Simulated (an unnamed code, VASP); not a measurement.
# One calculation of Be4TeSe3, two programs

```
CELL_PARAMETERS angstrom
3.75075 0.00000 0.00000
0.00000 3.75075 0.00000
0.00000 0.00000 9.44215
ATOMIC_POSITIONS crystal
Be 0.00000 0.00000 0.26538
Be 0.50000 0.50000 0.00000
Be 0.00000 0.00000 0.73462
Be 0.50000 0.50000 0.50000
Te 0.00000 0.00000 0.00000
Se 0.50000 0.50000 0.74075
Se 0.00000 0.00000 0.50000
Se 0.50000 0.50000 0.25925
```

Change from the starting cell: species swapped into the SnTe4Pb3 type (P4/mmm, No. 123).

Alike in both runs: functional PBE; k mesh 3 × 3 × 1; occupations gaussian, width 0.15 eV; no spin polarisation.

The unnamed code relaxed the structure, and its values are those at the end. VASP's run is a single point on that final structure, the one shown.

```csv
,VASP,unnamed code
version,VASP 6.6.1,unnamed code
potentials or method,"VASP PAW PBE potentials, release 64 (Be, Te, Se), cutoff 600 eV","scalar-relativistic, plane waves, PAW"
valence electrons in the cell,32,72
```

VASP gave:

* gap on the k mesh at the Fermi level (eV): none
* pressure (GPa): 0.2
* rms of the force components (eV/Å): 0.010

**Question.** Estimate the unnamed code's values.

**Answer.** gap on the k mesh at the Fermi level (eV): none; pressure (GPa): 0.1; rms of the force components (eV/Å): 0.008.

A gap of «none» marks a metal or a gap that the smearing closes. VASP's potentials hold 32 valence electrons a cell and the unnamed code's 72, so a difference there can come from the potentials and not from the codes.

The k mesh is coarse, so the values compare programs but aren't converged. Spin-orbit coupling is off throughout.

Time and hardware:

- unnamed code: 13 s of wall time on 1 thread of an Intel Xeon Platinum 8488C (Sapphire Rapids), started by `dft run input.yaml --threads 1 --pin off --max-ram 2560MiB --backend cpu --events-out ev --progress --plain --runs-dir out`.

Each time is that of a single run on a host shared with other jobs, which can slow it. The unnamed code's time covers its whole relaxation, of 6 steps. The unnamed code was a development build.
